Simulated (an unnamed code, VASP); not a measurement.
Given: the input of a run of VASP 6.6.1 on BeTe.

POSCAR

```
BeTe
1.0
    0.0000000000      2.8243275181      2.8243275181
    2.8243275181      0.0000000000      2.8243275181
    2.8243275181      2.8243275181      0.0000000000
Te Be
1 1
Direct
    0.7500000000      0.7500000000      0.7500000000
    0.0000000000      0.0000000000      0.0000000000
```

Contents of INCAR.step1:

```
PREC = Accurate
ENCUT = 520
EDIFF = 1E-5
ISMEAR = -1
SIGMA = 0.05
LREAL = False
LASPH = True
NELM = 80
ALGO = Normal
ISIF = 2
LWAVE = True
LCHARG = False
NBANDS = 11
GGA = PE
```

INCAR.step2

```
PREC = Accurate
ENCUT = 520
EDIFF = 1E-7
ISMEAR = -1
SIGMA = 0.05
LREAL = False
LASPH = True
NELM = 80
ALGO = Normal
ISIF = 2
LWAVE = False
LCHARG = False
GGA = PE
LHFCALC = True
HFSCREEN = 0.2079
PRECFOCK = Normal
NBANDS = 11
ISTART = 1
```

KPOINTS

```
regular mesh
0
Gamma
  6 6 6
```

Potentials or basis: VASP PAW PBE potentials, release 64 (Te, Be).

Command:

```sh
$ cat potpaw_PBE.64/Te/POTCAR potpaw_PBE.64/Be/POTCAR > POTCAR
$ cp INCAR.step1 INCAR
$ mpirun -np 1 vasp_std > vasp.out
$ cp INCAR.step2 INCAR
$ mpirun -np 1 vasp_std > vasp.out
```

Problem. Translate it to the unnamed code. Potentials there: unnamed-code PAW.

Solution. As run (the cutoff follows the program's own potentials):

File input:

```
crystal:
  lattice:
    - [0.0, 2.8243275181, 2.8243275181]
    - [2.8243275181, 0.0, 2.8243275181]
    - [2.8243275181, 2.8243275181, 0.0]
  atoms:
    - { symbol: Te, position: [0.75, 0.75, 0.75] }
    - { symbol: Be, position: [0.0, 0.0, 0.0] }
hamiltonian:
  xc: hse06
  pseudopotentials: { kind: paw }
kpoints:
  mp_grid: { grid: [6, 6, 6] }
scf:
  occupations: { method: fermi_dirac, width: 0.05 }
output:
  forces: true
  stress: true
  eigenvalues: true
```

Both were run:

|  | VASP | unnamed code | unnamed code less VASP |
| --- | --- | --- | --- |
| gap on the k mesh at the Fermi level (eV) | 2.66 | 2.68 | +0.022 |
| least direct gap on the mesh (eV) | 4.48 | 4.48 | 0.000 |
| pressure (GPa) | -0.7 | -0.6 | +0.11 |

With one functional, cell and mesh, what is left measures potentials, basis and numerics. VASP's potentials hold 8 valence electrons a cell and the unnamed code's 18, so a difference there can come from the potentials and not from the codes.

Neither program's run includes spin-orbit coupling.

Cost of the runs:

|  | VASP | unnamed code |
| --- | --- | --- |
| wall time | not given | 14 s |
| run on | 1 core | 2 threads |
| processor | Intel Xeon Platinum 8275CL (Skylake/Cascade Lake) | AMD EPYC 7R13 (Zen 3) |
| GPUs | none | 1 NVIDIA H100 GPU |
| launch command | `mpirun -np 1 vasp_std > vasp.out` | not recorded |

Each time is that of a single run on a shared host, so it is rough. A time includes anything else that the run computed. The unnamed code was a development build. These times show the scale of the cost.
